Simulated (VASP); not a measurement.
# ScCr (P-6m2) in VASP: further runs

The runs below take ScCr through single point, with r2SCAN, PBE, RPBE.

Everything below comes from runs of VASP 6.6.1. Logs are shortened: lines on timing, memory, paths and dates and some standing lists are left out, and cuts for length are marked.

**1. The cell of the first run**

Symmetry: P-6m2, No. 187, hexagonal system. The conventional cell has a = 3.279 Å, b = 3.279 Å, c = 3.203 Å, α = 90.00°, β = 90.00°, γ = 120.00°. Within 3.3 Å of Sc (site symmetry -6m2) lie 6 Cr at 2.48 Å and 8 Sc at 3.20 to 3.28 Å. Cr (site symmetry -6m2) has 6 Sc at 2.48 Å and 8 Cr at 3.20 to 3.28 Å within 3.3 Å.

**2. Single point, r2SCAN**

Input file POSCAR:

```
ScCr
1.0
    1.6397133100      2.8400640500      0.0000000000
   -1.6397133100      2.8400640500      0.0000000000
    0.0000000000      0.0000000000      3.2025727300
Sc Cr
1 1
Direct
    0.0000000000      0.0000000000      0.0000000000
    0.6666700000      0.6666600000      0.5000000000
```

Input file INCAR.step1:

```
  PREC = Accurate
  ENCUT = 550
  ISMEAR = 0
  SIGMA = 0.2512
  LREAL = F
  LASPH = T
  NELM = 120
  NBANDS = 18
  GGA = PE
  ALGO = Normal
  EDIFF = 1E-5
  LWAVE = T
  LCHARG = F
  GGA_COMPAT = F
```

Input file INCAR.step2:

```
  PREC = Accurate
  ENCUT = 550
  EDIFF = 1E-6
  ISMEAR = 0
  SIGMA = 0.2512
  LREAL = F
  LASPH = T
  NELM = 120
  ALGO = Normal
  ISIF = 2
  LWAVE = F
  LCHARG = T
  METAGGA = R2SCAN
  LMIXTAU = T
  LELF = T
  LVHAR = T
  NBANDS = 18
  ISTART = 1
  GGA_COMPAT = F
```

Input file KPOINTS:

```
regular mesh
0
Gamma
  6 6 6
```

Potentials or basis: VASP PAW PBE potentials, release 64 (Sc_sv, Cr_pv).

The run is started by

```bash
cat potpaw_PBE.64/Sc_sv/POTCAR potpaw_PBE.64/Cr_pv/POTCAR > POTCAR
cp INCAR.step1 INCAR
mpirun -np 1 vasp_std > vasp.out
cp INCAR.step2 INCAR
mpirun -np 1 vasp_std > vasp.out
```

OUTCAR:

```text
PREC = Accurate
   ENCUT = 550
   EDIFF = 1E-6
   ISMEAR = 0
   LREAL = F
   LASPH = T
   NELM = 120
   ISIF = 2
   METAGGA = R2SCAN
   ISTART = 1

 ion  position               nearest neighbor table
   1  0.000  0.000  0.000-   2 2.48   2 2.48   2 2.48   2 2.48   2 2.48   2 2.48
   2  0.667  0.667  0.500-   1 2.48   1 2.48   1 2.48   1 2.48   1 2.48   1 2.48

  LATTYP: Found a hexagonal cell.
 ALAT       =     3.2794242707
 C/A-ratio  =     0.9765655388

  Lattice vectors:

 A1 = (   1.6397133100,  -2.8400640500,   0.0000000000)
 A2 = (   1.6397133100,   2.8400640500,   0.0000000000)
 A3 = (   0.0000000000,   0.0000000000,   3.2025727300)

Analysis of symmetry for initial positions (statically):
=====================================================================
 Subroutine PRICEL returns:
 Original cell was already a primitive cell.

 Routine SETGRP: Setting up the symmetry group for a
 hexagonal supercell.

 Subroutine GETGRP returns: Found  4 space group operations
 (whereof  4 operations were pure point group operations)
 out of a pool of 24 trial point group operations.

The static configuration has the point symmetry C_2v.

Analysis of symmetry for dynamics (positions and initial velocities):
=====================================================================
 Subroutine PRICEL returns:
 Original cell was already a primitive cell.

 Routine SETGRP: Setting up the symmetry group for a
 hexagonal supercell.

 Subroutine GETGRP returns: Found  4 space group operations
 (whereof  4 operations were pure point group operations)
 out of a pool of 24 trial point group operations.

The dynamic configuration has the point symmetry C_2v.

 Subroutine INISYM returns: Found  4 space group operations
 (whereof  4 operations are pure point group operations),
 and found     1 'primitive' translations

----------------------------------------------------------------------------------------

                                     Primitive cell

  volume of cell :      29.8281

  direct lattice vectors                    reciprocal lattice vectors
     1.639713310  2.840064050  0.000000000     0.304931354  0.176052368  0.000000000
    -1.639713310  2.840064050  0.000000000    -0.304931354  0.176052368  0.000000000
     0.000000000  0.000000000  3.202572730     0.000000000  0.000000000  0.312248959

  length of vectors
     3.279424271  3.279424271  3.202572730     0.352104483  0.352104483  0.312248959

  position of ions in fractional coordinates (direct lattice)
     0.000000000  0.000000000  0.000000000
     0.666670000  0.666660000  0.500000000

  ion indices of the primitive-cell ions
   primitive index   ion index
                 1           1
                 2           2

----------------------------------------------------------------------------------------

 KPOINTS: regular mesh

Automatic generation of k-mesh.
 Grid dimensions read from file:
 generate k-points for:    6    6    6

 Generating k-lattice:

  Cartesian coordinates                     Fractional coordinates (reciprocal lattice)
     0.050821892  0.029342061  0.000000000     0.166666667  0.000000000  0.000000000
    -0.050821892  0.029342061  0.000000000     0.000000000  0.166666667  0.000000000
     0.000000000  0.000000000  0.052041493     0.000000000  0.000000000  0.166666667

  Length of vectors
     0.058684080  0.058684080  0.052041493

  Shift w.r.t. Gamma in fractional coordinates (k-lattice)
     0.000000000  0.000000000  0.000000000

 Subroutine IBZKPT returns following result:
 ===========================================

 Found     52 irreducible k-points:

 Following reciprocal coordinates:
            Coordinates               Weight
  0.000000  0.000000  0.000000      1.000000
  0.166667  0.000000  0.000000      4.000000
  0.000000  0.166667  0.000000      2.000000
  0.333333  0.000000  0.000000      4.000000
  0.000000  0.333333  0.000000      2.000000
  0.500000  0.000000  0.000000      2.000000
[... 16 lines left out ...]
  0.500000  0.166667  0.166667      8.000000
  0.333333  0.500000  0.166667      8.000000
 [... further k-points ...]
   k-points           NKPTS =     52   k-points in BZ     NKDIM =     52   number of bands    NBANDS=     18
   number of dos      NEDOS =    301   number of ions     NIONS =      2
   total plane-waves  NPLWV =  18816
   dimension x,y,z NGX =    28 NGY =   28 NGZ =   24
   dimension x,y,z NGXF=    56 NGYF=   56 NGZF=   48
   ions per type =               1   1
   NGX,Y,Z   is equivalent  to a cutoff of  14.19, 14.19, 12.46 a.u.
   NGXF,Y,Z  is equivalent  to a cutoff of  28.39, 28.39, 24.92 a.u.
 SYSTEM =  unknown system
   PREC   = accura    normal or accurate (medium, high low for compatibility)
   ISTART =      1    job   : 0-new  1-cont  2-samecut
   ICHARG =      0    charge: 1-file 2-atom 10-const
   ISPIN  =      1    spin polarized calculation?
   LNONCOLLINEAR =      F non collinear calculations
   LSORBIT =      F    spin-orbit coupling
   LASPH  =      T    aspherical Exc in radial PAW
   ENCUT  =  550.0 eV  40.42 Ry    6.36 a.u.   6.27  6.27  6.12*2*pi/ulx,y,z
   NELM   =    120;   NELMIN=  2; NELMDL=  0     # of ELM steps
   EDIFF  = 0.1E-05   stopping-criterion for ELM
   LREAL  =      F    real-space projection
   EDIFFG = 0.1E-04   stopping-criterion for IOM
   NSW    =      0    number of steps for IOM
   IBRION =     -1    ionic relax: 0-MD 1-quasi-New 2-CG
   NFREE  =      0    steps in history (QN), initial steepest desc. (CG)
   ISIF   =      2    stress and relaxation
   ISYM   =      2    0-nonsym 1-usesym 2-fastsym
   POTIM  = 0.5000    time-step for ionic-motion
   TEBEG  =    0.0;   TEEND  =   0.0 temperature during run
   PSTRESS=    0.0 pullay stress
   NELECT =      23.0000    total number of electrons
   NUPDOWN=      -1.0000    fix difference up-down
   EMIN   =  10.00;   EMAX   =-10.00  energy-range for DOS
   EFERMI =   0.00;   METHOD = LEGACY
   ISMEAR =     0;   SIGMA  =   0.25  broadening in eV -4-tet -1-fermi 0-gaus
   EFERMI_NEDOS =   21; number of points for ismear=-14 and -15
   IALGO  =     38    algorithm
   IMIX   =      4    mixing-type and parameters
     AMIX     =   0.40;   BMIX     =  1.00
     AMIX_MAG =   1.60;   BMIX_MAG =  1.00
  volume/ion in A,a.u.               =      14.91       100.64
  Fermi-wavevector in a.u.,A,eV,Ry     =   1.501213  2.836882 30.662655  2.253642
  Thomas-Fermi vector in A             =   2.612613
   LORBIT       =      0    0 simple, 1 ext, 2 COOP (PROOUT), +10 PAW based schemes
   METAGGA = R2SCAN    functional components
   LHFCALC =     F    Hartree Fock is set to
   AEXX    =    0.0000 exact exchange contribution
   IVDW    =     0    specifies the selected vdW correction
   LEPSILON=     F    determine dielectric tensor
   LRPA    =     F    only Hartree local field effects (RPA)
 non-spin polarized calculation
 Gauss-broadening in eV      SIGMA  =   0.25
  energy-cutoff  :      550.00
  volume of cell :       29.83
 maximum number of plane-waves:       889
 NGX is ok and might be reduce to    28

 number of electron      23.0000007 magnetization

 Free energy of the ion-electron system (eV)
  ---------------------------------------------------
  ext. energy  EPLUGINS =         0.00000000
  ---------------------------------------------------
  free energy    TOTEN  =       -23.60921401 eV

  energy without entropy =      -23.49725744  energy(sigma->0) =      -23.55323573

 E-fermi :   7.1169     XC(G=0): -13.0434

 val. band max:        7.1160818878   @ k =   0.0000   0.1667   0.0000
 cond. band min:       7.1200998237   @ k =   0.5000   0.0000   0.5000
 fundamental gap:      0.0040179359
 Fermi energy:         7.1168568815

 k-point     1 :       0.0000    0.0000    0.0000
  band No.  band energies     occupation
      1     -42.6763      2.00000
      2     -36.8216      2.00000
      3     -36.8216      2.00000
      4     -36.6539      2.00000
      5     -20.3535      2.00000
      6     -20.3001      2.00000
[... 10 lines left out ...]
     17      12.5945      0.00000
     18      12.5946      0.00000

 k-point     2 :       0.1667    0.0000    0.0000
  band No.  band energies     occupation
      1     -42.6703      2.00000
      2     -36.8287      2.00000
      3     -36.8261      2.00000
      4     -36.6504      2.00000
      5     -20.3974      2.00000
      6     -20.3553      2.00000
[... 10 lines left out ...]
     17      11.7793      0.00000
     18      12.8139      0.00000

 k-point     3 :       0.0000    0.1667    0.0000
  band No.  band energies     occupation
      1     -42.6703      2.00000
      2     -36.8287      2.00000
      3     -36.8261      2.00000
      4     -36.6504      2.00000
      5     -20.3974      2.00000
      6     -20.3553      2.00000
[... 10 lines left out ...]
     17      11.6390      0.00000
     18      11.7794      0.00000

 k-point     4 :       0.3333    0.0000    0.0000
  band No.  band energies     occupation
      1     -42.6583      2.00000
      2     -36.8429      2.00000
      3     -36.8352      2.00000
      4     -36.6436      2.00000
      5     -20.5860      2.00000
      6     -20.3589      2.00000
[... 375 lines left out ...]
      4     -36.6544      2.00000
      5     -20.5127      2.00000
      6     -20.4358      2.00000
[... 10 lines left out ...]
     17      11.5956      0.00000
     18      11.8155      0.00000

 k-point    23 :       0.5000    0.1667    0.1667
  band No.  band energies     occupation
      1     -42.6403      2.00000
      2     -36.8598      2.00000
      3     -36.8366      2.00000
      4     -36.6556      2.00000
      5     -20.6105      2.00000
      6     -20.4340      2.00000
[... 10 lines left out ...]
     17      11.6054      0.00000
     18      11.9418      0.00000

 k-point    24 :       0.3333    0.5000    0.1667
  band No.  band energies     occupation
      1     -42.6403      2.00000
      2     -36.8599      2.00000
      3     -36.8366      2.00000
      4     -36.6556      2.00000
      5     -20.6105      2.00000
      6     -20.4340      2.00000
[... 10 lines left out ...]
     17      11.6054      0.00000
     18      11.9419      0.00000

 [... further k-points ...]

------------------------ aborting loop because EDIFF is reached ----------------------------------------

  FORCE on cell =-STRESS in cart. coord.  units (eV):
  Direction    XX          YY          ZZ          XY          YZ          ZX
  --------------------------------------------------------------------------------------
  -------------------------------------------------------------------------------------
  Total        2.0359195      2.0357291      7.8060453     -0.0001615      0.0000000      0.0000000
  in kB      109.3568831    109.3466557    419.2920191     -0.0086763      0.0000000      0.0000000
  external PRESSURE =     212.6651860 kB  Pullay stress =       0.0000000 kB

 VOLUME and BASIS-vectors are now :
 -----------------------------------------------------------------------------
  energy-cutoff  :      550.00
  volume of cell :       29.83
      direct lattice vectors                 reciprocal lattice vectors
     1.639713310  2.840064050  0.000000000     0.304931354  0.176052368  0.000000000
    -1.639713310  2.840064050  0.000000000    -0.304931354  0.176052368  0.000000000
     0.000000000  0.000000000  3.202572730     0.000000000  0.000000000  0.312248959

 POSITION                                       TOTAL-FORCE (eV/Angst)
 -----------------------------------------------------------------------------------
      0.00000      0.00000      0.00000         0.000042     -0.000024      0.000000
      0.00002      3.78674      1.60129        -0.000042      0.000024      0.000000
 -----------------------------------------------------------------------------------
    total drift:                                0.000002     -0.000032     -0.000000

  FREE ENERGIE OF THE ION-ELECTRON SYSTEM (eV)
  ---------------------------------------------------
  free  energy   TOTEN  =       -23.6092140096 eV

  energy  without entropy=      -23.4972574424  energy(sigma->0) =      -23.55323573
```

It took 2.4 min on 1 thread of Intel Xeon 8481C, shared host; peak memory 0.18 GiB.

What came out:

- Free energy: -23.6092 eV
- Pressure: 21.3 GPa
- Band gap on the k mesh: zero (an odd number of electrons rules out a gap without spin polarisation)

Caveat: the k points lie up to 0.37 Å⁻¹ apart, too coarse for converged energies and pressures of a metal; so wide a smearing shifts energies and pressures; the PAW data sets were made with another functional, which shifts forces and pressure a little; the run has no spin polarisation.

**3. Single point, PBE**

Input file INCAR:

```
SYSTEM = ScCr
  PREC = Accurate
  ENCUT = 500
  EDIFF = 1E-6
  ISMEAR = 0
  SIGMA = 0.2512
  LREAL = .FALSE.
  LASPH = .TRUE.
  NELM = 120
  ALGO = Normal
  ISIF = 2
  LWAVE = .FALSE.
  LCHARG = .FALSE.
  GGA = PE
  NBANDS = 18
  GGA_COMPAT = .FALSE.
```

Input file KPOINTS:

```
regular mesh
0
G
  6 6 6
  0 0 0
```

POSCAR is that of step 2.

Potentials or basis: VASP PAW PBE potentials, release 64 (Sc_sv, Cr_pv).

The run is started by

```bash
cat potpaw_PBE.64/Sc_sv/POTCAR potpaw_PBE.64/Cr_pv/POTCAR > POTCAR
mpirun -np 1 vasp_std > vasp.out
```

Wall time 17 s (1 thread of Intel Xeon 8481C, shared host); peak memory 0.15 GiB.

Results (log left out):

- Free energy: -13.4335 eV
- Pressure: 22.3 GPa
- Band gap on the k mesh: zero (an odd number of electrons rules out a gap without spin polarisation)

Stress tensor (GPa, compression positive):
```
12.69  0.00  0.00
 0.00 12.69  0.00
 0.00  0.00 41.48
```

Levels at points of the mesh, in eV from the Fermi level:
```
           k point  band 7  band 8  band 9  band 10  band 11  band 12  band 13  band 14  band 15  band 16
(0.00, 0.00, 0.00)  -26.36   -5.73   -2.87    -0.26    -0.26     0.17     0.17     2.50     2.50     3.44
(0.50, 0.00, 0.00)  -26.40   -2.76   -2.36    -1.28    -0.47    -0.30     0.93     2.32     3.64     3.79
(0.00, 0.50, 0.00)  -26.40   -2.76   -2.36    -1.28    -0.47    -0.30     0.93     2.32     3.64     3.79
(0.00, 0.00, 0.50)  -26.34   -2.49   -2.12    -1.18    -1.18    -0.99    -0.99     2.05     5.03     5.03
(0.50, 0.00, 0.50)  -26.43   -2.21   -1.77     0.04     0.58     0.60     1.10     1.45     2.86     3.35
(0.00, 0.50, 0.50)  -26.43   -2.21   -1.77     0.04     0.58     0.60     1.10     1.45     2.86     3.35
```

Caveat: the k points lie up to 0.37 Å⁻¹ apart, too coarse for converged energies and pressures of a metal; so wide a smearing shifts energies and pressures; the run has no spin polarisation.

**4. Single point, RPBE**

Input file INCAR:

```
PREC     = Accurate       # precision mode
ENCUT    = 500            # plane-wave cutoff, eV
EDIFF    = 1E-6           # SCF threshold, eV
ISMEAR   = -5             # smearing method
SIGMA    = 0.1            # smearing width, eV
LREAL    = False          # projectors in reciprocal space
LASPH    = True           # aspherical terms in the spheres
NELM     = 120            # most SCF steps
ALGO     = Normal         # electronic algorithm
ISIF     = 2              # what is computed and relaxed
LWAVE    = False          # write WAVECAR
LCHARG   = False          # write CHGCAR
GGA      = RP             # functional
NBANDS   = 18             # bands
GGA_COMPAT= False
```

Input file KPOINTS:

```
Automatic mesh
0
Gamma
  6 6 6
```

POSCAR is that of step 3.

The run is started by

```bash
cat potpaw_PBE.64/Sc_sv/POTCAR potpaw_PBE.64/Cr_pv/POTCAR > POTCAR
mpirun -np 1 vasp_std > vasp.out
```

It took 16 s on 1 thread of Intel Xeon 8481C, shared host; peak memory 0.16 GiB.

The run converged. Its results:

```
Free energy            : -12.4053 eV
Pressure               : 26.0 GPa
Band gap on the k mesh : zero (an odd number of electrons rules out a gap without spin polarisation)
```

Stress tensor (GPa, compression positive):
```
15.78 -0.01  0.00
-0.01 15.77  0.00
 0.00  0.00 46.35
```

Levels at points of the mesh, in eV from the Fermi level:
```
           k point  band 7  band 8  band 9  band 10  band 11  band 12  band 13  band 14  band 15  band 16
(0.00, 0.00, 0.00)  -26.42   -5.73   -2.86    -0.26    -0.26     0.18     0.18     2.52     2.52     3.44
(0.50, 0.00, 0.00)  -26.46   -2.76   -2.36    -1.30    -0.46    -0.30     0.93     2.34     3.65     3.79
(0.00, 0.50, 0.00)  -26.46   -2.76   -2.36    -1.30    -0.46    -0.30     0.93     2.34     3.65     3.79
(0.00, 0.00, 0.50)  -26.41   -2.50   -2.13    -1.18    -1.18    -0.99    -0.99     2.05     5.03     5.03
(0.50, 0.00, 0.50)  -26.50   -2.21   -1.77     0.04     0.58     0.60     1.10     1.46     2.87     3.34
(0.00, 0.50, 0.50)  -26.50   -2.21   -1.77     0.04     0.58     0.60     1.10     1.46     2.87     3.34
```

Caveat: the k points lie up to 0.37 Å⁻¹ apart, too coarse for converged energies and pressures of a metal; the PAW data sets were made with another functional, which shifts forces and pressure a little; the run has no spin polarisation; tetrahedron occupations give inexact forces and stress in metals.

**5. Overview**

```csv
level,cutoff (eV),smearing,gap on the mesh (eV),pressure (GPa)
r2SCAN,550,gaussian 0.2512 eV,none,21.3
PBE,500,gaussian 0.2512 eV,none,22.3
RPBE,500,tetrahedron,none,26.0
```

Alike in all rows: task single point; potentials or basis VASP PAW PBE potentials, release 64 (Sc_sv, Cr_pv); no spin polarisation; cell as given; k mesh 6 × 6 × 6.

Caveats: all runs use coarse meshes; the run has no spin polarisation; so wide a smearing shifts energies and pressures (at least some runs); the PAW data sets were made with another functional, which shifts forces and pressure a little (at least some runs); tetrahedron occupations give inexact forces and stress in metals (at least some runs).

Total energies depend on the potentials used, so only differences within one code and one set of settings carry meaning.
